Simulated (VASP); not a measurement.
The system is LaB6.

```xyz
7
Lattice="4.1132 0.0000 0.0000 0.0000 4.1132 0.0000 0.0000 0.0000 4.1132" Properties=species:S:1:pos:R:3 pbc="T T T"
La    0.0000    0.0000    0.0000
B     0.8514    2.0566    2.0566
B     2.0566    0.8514    2.0566
B     3.2618    2.0566    2.0566
B     2.0566    3.2618    2.0566
B     2.0566    2.0566    0.8514
B     2.0566    2.0566    3.2618
```

Base run:

| Quantity | Value |
| --- | --- |
| Program | VASP 6.6.1 |
| Functional | r2SCAN |
| Potentials or basis | VASP PAW PBE potentials, release 64 (La, B) |
| Cutoff | 550 eV |
| k mesh | 5 × 5 × 5 |
| Occupations | tetrahedron |
| Spin | no spin polarisation |

Its results: band gap on the k mesh zero (an odd number of electrons rules out a gap without spin polarisation); pressure 8.3 GPa; largest force 2.099 eV/Å.

The run is repeated on the same cell with these changes: occupations from tetrahedron to methfessel-paxton, width 0.025 eV. What comes out?

Band gap on the k mesh zero (an odd number of electrons rules out a gap without spin polarisation); pressure 7.8 GPa; largest force 2.068 eV/Å.

Caveats: the cell stands under pressure; the PAW data sets were made with another functional, which shifts forces and pressure a little; spin-orbit coupling is left out, which moves the levels of the heavy elements; an odd number of electrons without spin polarisation forces a metal; a magnetic or distorted state may lie lower; tetrahedron occupations give inexact forces and stress in metals (at least some runs).

Time and hardware: of two timed runs behind this (r2SCAN single point; inputs of 7 atoms), the shorter needed 73 s of wall time and the longer 79 s, on one MPI rank of Intel Xeon 8481C. Launch command: `mpirun -np 1 vasp_std > vasp.out`. The hosts were shared with other jobs.
